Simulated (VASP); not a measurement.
# Al (Fm-3m) in VASP: single point with PBE

Aim: the single point of Al with PBE.

Everything below comes from runs of VASP 6.6.1. Logs are shortened: lines on timing, memory, paths and dates and some standing lists are left out, and cuts for length are marked.

### Step 1. The cell of the first run

It takes space group Fm-3m (No. 225, cubic). The conventional cell has a = 4.041 Å, b = 4.041 Å, c = 4.041 Å, α = 90.00°, β = 90.00°, γ = 90.00°. Within 3.8 Å of Al (site symmetry m-3m) lie 12 Al at 2.86 Å.

### Step 2. Single point, PBE

The input, INCAR:

```
PREC = Accurate
ENCUT = 500
EDIFF = 1E-6
ISMEAR = 0
SIGMA = 0.1
LREAL = False
LASPH = True
NELM = 120
ALGO = Normal
ISIF = 2
LWAVE = False
LCHARG = False
GGA = PE
NBANDS = 8
GGA_COMPAT = False
```

The input, KPOINTS:

```
regular mesh
0
Gamma
  18 18 18
```

The input, POSCAR:

```
Al
1.0
    0.0000000000      2.0204029339      2.0204029339
    2.0204029339      0.0000000000      2.0204029339
    2.0204029339      2.0204029339      0.0000000000
Al
1
Direct
    0.0000000000      0.0000000000      0.0000000000
```

Potentials or basis: VASP PAW PBE potentials, release 64 (Al).

Launch:

```console
cat potpaw_PBE.64/Al/POTCAR > POTCAR
mpirun -np 1 vasp_std > vasp.out
```

OUTCAR:

```text
PREC = Accurate
   ENCUT = 500
   EDIFF = 1E-6
   ISMEAR = 0
   LREAL = False
   LASPH = True
   NELM = 120
   ISIF = 2
   GGA = PE

 ion  position               nearest neighbor table
   1  0.000  0.000  0.000-

  LATTYP: Found a face centered cubic cell.
 ALAT       =     4.0408058678

  Lattice vectors:

 A1 = (   0.0000000000,   2.0204029339,   2.0204029339)
 A2 = (   2.0204029339,   0.0000000000,   2.0204029339)
 A3 = (   2.0204029339,   2.0204029339,   0.0000000000)

Analysis of symmetry for initial positions (statically):
=====================================================================
 Subroutine PRICEL returns:
 Original cell was already a primitive cell.

 Routine SETGRP: Setting up the symmetry group for a
 face centered cubic supercell.

 Subroutine GETGRP returns: Found 48 space group operations
 (whereof 48 operations were pure point group operations)
 out of a pool of 48 trial point group operations.

The static configuration has the point symmetry O_h .

Analysis of symmetry for dynamics (positions and initial velocities):
=====================================================================
 Subroutine PRICEL returns:
 Original cell was already a primitive cell.

 Routine SETGRP: Setting up the symmetry group for a
 face centered cubic supercell.

 Subroutine GETGRP returns: Found 48 space group operations
 (whereof 48 operations were pure point group operations)
 out of a pool of 48 trial point group operations.

The dynamic configuration has the point symmetry O_h .

 Subroutine INISYM returns: Found 48 space group operations
 (whereof 48 operations are pure point group operations),
 and found     1 'primitive' translations

----------------------------------------------------------------------------------------

                                     Primitive cell

  volume of cell :      16.4947

  direct lattice vectors                    reciprocal lattice vectors
     0.000000000  2.020402934  2.020402934    -0.247475388  0.247475388  0.247475388
     2.020402934  0.000000000  2.020402934     0.247475388 -0.247475388  0.247475388
     2.020402934  2.020402934  0.000000000     0.247475388  0.247475388 -0.247475388

  length of vectors
     2.857281231  2.857281231  2.857281231     0.428639946  0.428639946  0.428639946

  position of ions in fractional coordinates (direct lattice)
     0.000000000  0.000000000  0.000000000

  ion indices of the primitive-cell ions
   primitive index   ion index
                 1           1

----------------------------------------------------------------------------------------

 KPOINTS: regular mesh

Automatic generation of k-mesh.
 Grid dimensions read from file:
 generate k-points for:   18   18   18

 Generating k-lattice:

  Cartesian coordinates                     Fractional coordinates (reciprocal lattice)
    -0.013748633  0.013748633  0.013748633     0.055555556  0.000000000  0.000000000
     0.013748633 -0.013748633  0.013748633     0.000000000  0.055555556  0.000000000
     0.013748633  0.013748633 -0.013748633     0.000000000  0.000000000  0.055555556

  Length of vectors
     0.023813330  0.023813330  0.023813330

  Shift w.r.t. Gamma in fractional coordinates (k-lattice)
     0.000000000  0.000000000  0.000000000

 Subroutine IBZKPT returns following result:
 ===========================================

 Found    195 irreducible k-points:

 Following reciprocal coordinates:
            Coordinates               Weight
  0.000000  0.000000  0.000000      1.000000
  0.055556  0.000000  0.000000      8.000000
  0.111111  0.000000  0.000000      8.000000
  0.166667  0.000000  0.000000      8.000000
  0.222222  0.000000  0.000000      8.000000
  0.277778  0.000000  0.000000      8.000000
[... 16 lines left out ...]
 -0.277778  0.055556  0.000000     24.000000
 -0.222222  0.055556  0.000000     24.000000
 [... further k-points ...]
   k-points           NKPTS =    195   k-points in BZ     NKDIM =    195   number of bands    NBANDS=      8
   number of dos      NEDOS =    301   number of ions     NIONS =      1
   total plane-waves  NPLWV =  13824
   dimension x,y,z NGX =    24 NGY =   24 NGZ =   24
   dimension x,y,z NGXF=    48 NGYF=   48 NGZF=   48
   ions per type =               1
   NGX,Y,Z   is equivalent  to a cutoff of  13.96, 13.96, 13.96 a.u.
   NGXF,Y,Z  is equivalent  to a cutoff of  27.93, 27.93, 27.93 a.u.
 SYSTEM =  unknown system
   PREC   = accura    normal or accurate (medium, high low for compatibility)
   ISTART =      0    job   : 0-new  1-cont  2-samecut
   ICHARG =      2    charge: 1-file 2-atom 10-const
   ISPIN  =      1    spin polarized calculation?
   LNONCOLLINEAR =      F non collinear calculations
   LSORBIT =      F    spin-orbit coupling
   LASPH  =      T    aspherical Exc in radial PAW
   ENCUT  =  500.0 eV  36.75 Ry    6.06 a.u.   5.21  5.21  5.21*2*pi/ulx,y,z
   NELM   =    120;   NELMIN=  2; NELMDL= -5     # of ELM steps
   EDIFF  = 0.1E-05   stopping-criterion for ELM
   LREAL  =      F    real-space projection
[... 7 lines left out ...]
   TEBEG  =    0.0;   TEEND  =   0.0 temperature during run
   PSTRESS=    0.0 pullay stress
   NELECT =       3.0000    total number of electrons
   NUPDOWN=      -1.0000    fix difference up-down
   EMIN   =  10.00;   EMAX   =-10.00  energy-range for DOS
   EFERMI =   0.00;   METHOD = LEGACY
   ISMEAR =     0;   SIGMA  =   0.10  broadening in eV -4-tet -1-fermi 0-gaus
   EFERMI_NEDOS =   21; number of points for ismear=-14 and -15
   IALGO  =     38    algorithm
   IMIX   =      4    mixing-type and parameters
     AMIX     =   0.40;   BMIX     =  1.00
     AMIX_MAG =   1.60;   BMIX_MAG =  1.00
  volume/ion in A,a.u.               =      16.49       111.31
  Fermi-wavevector in a.u.,A,eV,Ry     =   0.927543  1.752802 11.705575  0.860336
  Thomas-Fermi vector in A             =   2.053624
   LORBIT       =      0    0 simple, 1 ext, 2 COOP (PROOUT), +10 PAW based schemes
   GGA     = PE    functional components
   LHFCALC =     F    Hartree Fock is set to
   AEXX    =    0.0000 exact exchange contribution
   IVDW    =     0    specifies the selected vdW correction
   LEPSILON=     F    determine dielectric tensor
   LRPA    =     F    only Hartree local field effects (RPA)
 non-spin polarized calculation
 Gauss-broadening in eV      SIGMA  =   0.10
  energy-cutoff  :      500.00
  volume of cell :       16.49
 maximum number of plane-waves:       444
 NGX is ok and might be reduce to    24

 number of electron       3.0000000 magnetization

 Free energy of the ion-electron system (eV)
  ---------------------------------------------------
  ext. energy  EPLUGINS =         0.00000000
  ---------------------------------------------------
  free energy    TOTEN  =        -3.74452416 eV

  energy without entropy =       -3.74159757  energy(sigma->0) =       -3.74306087

 E-fermi :   7.9948     XC(G=0): -10.1977

 val. band max:        7.9882798637   @ k =  -0.2778   0.2778   0.0556
 cond. band min:       7.9954104943   @ k =  -0.2778   0.5000   0.2222
 fundamental gap:      0.0071306306
 Fermi energy:         7.9948145011

 k-point     1 :       0.0000    0.0000    0.0000
  band No.  band energies     occupation
      1      -3.1330      2.00000
      2      20.6247      0.00000
      3      20.6247      0.00000
      4      20.6247      0.00000
      5      22.1190      0.00000
      6      22.1190      0.00000
      7      22.1190      0.00000
      8      24.4718      0.00000

 k-point     2 :       0.0556    0.0000    0.0000
  band No.  band energies     occupation
      1      -3.0491      2.00000
      2      19.1071      0.00000
      3      20.3129      0.00000
      4      20.3129      0.00000
      5      22.5616      0.00000
      6      22.5616      0.00000
      7      22.6936      0.00000
      8      25.3552      0.00000

 k-point     3 :       0.1111    0.0000    0.0000
  band No.  band energies     occupation
      1      -2.7976      2.00000
      2      16.8841      0.00000
      3      19.8014      0.00000
      4      19.8014      0.00000
      5      22.7565      0.00000
      6      23.4349      0.00000
      7      23.4349      0.00000
      8      25.9242      0.00000

 k-point     4 :       0.1667    0.0000    0.0000
  band No.  band energies     occupation
      1      -2.3795      2.00000
      2      14.6467      0.00000
      3      19.3558      0.00000
      4      19.3558      0.00000
      5      22.5941      0.00000
      6      24.0387      0.00000
      7      24.0387      0.00000
      8      25.2795      0.00000

 k-point     5 :       0.2222    0.0000    0.0000
  band No.  band energies     occupation
      1      -1.7961      2.00000
      2      12.4853      0.00000
      3      19.0285      0.00000
      4      19.0285      0.00000
      5      22.4235      0.00000
      6      23.2663      0.00000
      7      23.2663      0.00000
      8      26.2176      0.00000
[... 177 lines left out ...]
 k-point    22 :      -0.3333    0.0556    0.0000
  band No.  band energies     occupation
      1       0.2681      2.00000
      2       7.9512      1.46237
      3      17.1109      0.00000
      4      19.9209      0.00000
      5      20.0970      0.00000
      6      21.4705      0.00000
      7      23.0015      0.00000
      8      25.8848      0.00000

 k-point    23 :      -0.2778    0.0556    0.0000
  band No.  band energies     occupation
      1      -0.6915      2.00000
      2       9.8365      0.00000
      3      17.1284      0.00000
      4      20.0000      0.00000
      5      20.8998      0.00000
      6      22.3350      0.00000
      7      22.9539      0.00000
      8      26.6755      0.00000

 k-point    24 :      -0.2222    0.0556    0.0000
  band No.  band energies     occupation
      1      -1.4915      2.00000
      2      11.8452      0.00000
      3      17.2904      0.00000
      4      20.1425      0.00000
      5      21.8884      0.00000
      6      22.9393      0.00000
      7      23.3867      0.00000
      8      25.5893      0.00000

 [... further k-points ...]

------------------------ aborting loop because EDIFF is reached ----------------------------------------

  FORCE on cell =-STRESS in cart. coord.  units (eV):
  Direction    XX          YY          ZZ          XY          YZ          ZX
  --------------------------------------------------------------------------------------
  -------------------------------------------------------------------------------------
  Total       -0.0008624     -0.0008624     -0.0008624      0.0000000      0.0000000      0.0000000
  in kB       -0.0837683     -0.0837683     -0.0837683      0.0000000      0.0000000      0.0000000
  external PRESSURE =      -0.0837683 kB  Pullay stress =       0.0000000 kB

 VOLUME and BASIS-vectors are now :
 -----------------------------------------------------------------------------
  energy-cutoff  :      500.00
  volume of cell :       16.49
      direct lattice vectors                 reciprocal lattice vectors
     0.000000000  2.020402934  2.020402934    -0.247475388  0.247475388  0.247475388
     2.020402934  0.000000000  2.020402934     0.247475388 -0.247475388  0.247475388
     2.020402934  2.020402934  0.000000000     0.247475388  0.247475388 -0.247475388

 POSITION                                       TOTAL-FORCE (eV/Angst)
 -----------------------------------------------------------------------------------
      0.00000      0.00000      0.00000        -0.000000      0.000000      0.000000
 -----------------------------------------------------------------------------------
    total drift:                               -0.000000      0.000000     -0.000000

  FREE ENERGIE OF THE ION-ELECTRON SYSTEM (eV)
  ---------------------------------------------------
  free  energy   TOTEN  =        -3.7445241644 eV

  energy  without entropy=       -3.7415975657  energy(sigma->0) =       -3.74306087
```

Run time: 8.8 s. Hardware: 1 thread of Intel Xeon (Emerald Rapids), shared host; peak memory 0.14 GiB.

What came out:

```
Free energy            : -3.7445 eV
Pressure               : 0.0 GPa
Band gap on the k mesh : zero (an odd number of electrons rules out a gap without spin polarisation)
```

Levels at points of the mesh, in eV from the Fermi level:
```csv
k point,band 1,band 2,band 3,band 4,band 5
"(0.00, 0.00, 0.00)",-11.13,12.63,12.63,12.63,14.12
"(0.50, 0.00, 0.00)",-4.59,-4.37,11.42,11.42,11.47
"(0.50, 0.50, 0.00)",-2.92,-1.59,5.27,5.60,5.60
```
